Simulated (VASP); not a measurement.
Crystal: ZnSe.

```
CELL_PARAMETERS angstrom
0.00000 2.65876 2.65876
2.65876 0.00000 2.65876
2.65876 2.65876 0.00000
ATOMIC_POSITIONS crystal
Zn 0.00000 0.00000 0.00000
Se 0.50000 0.50000 0.50000
```

Base run:

```yaml
Program: VASP 6.6.1
Functional: PBEsol
Potentials_or_basis: VASP PAW PBE potentials, release 64 (Zn, Se)
Cutoff: 500 eV
k_mesh: 6 × 6 × 6
Occupations: fermi-dirac, width 0.02 eV
Spin: no spin polarisation
```

Its results: band gap on the k mesh zero (bands 9 and 10 overlap by 1.17 eV); pressure -1.6 GPa.

Problem. The run is repeated on the same cell with these changes: functional from PBEsol to PBE-based screened hybrid with 35 % exact exchange; cutoff from 500 eV to 400 eV; k mesh from 6 × 6 × 6 to 4 × 4 × 4. What comes out?

Solution. Band gap on the k mesh 0.35 eV (least direct gap 2.87 eV); pressure 0.5 GPa.

Several settings changed at once.

Caveats: some runs use coarse meshes; the structure was generated, so it needn't be the stable form of ZnSe; the PAW data sets were made with another functional, which shifts forces and pressure a little.

A k mesh can miss the band edges.

Time and hardware: of two timed runs behind this (inputs of 2 atoms), the shorter took 8.3 s of wall time and the longer 5 min, on one MPI rank of AMD EPYC 7R13 (Zen 3). For example: PBEsol single point, 8.3 s. Launch command: `mpirun -np 1 vasp_std > vasp.out`. The hosts were shared, so the times are rough.
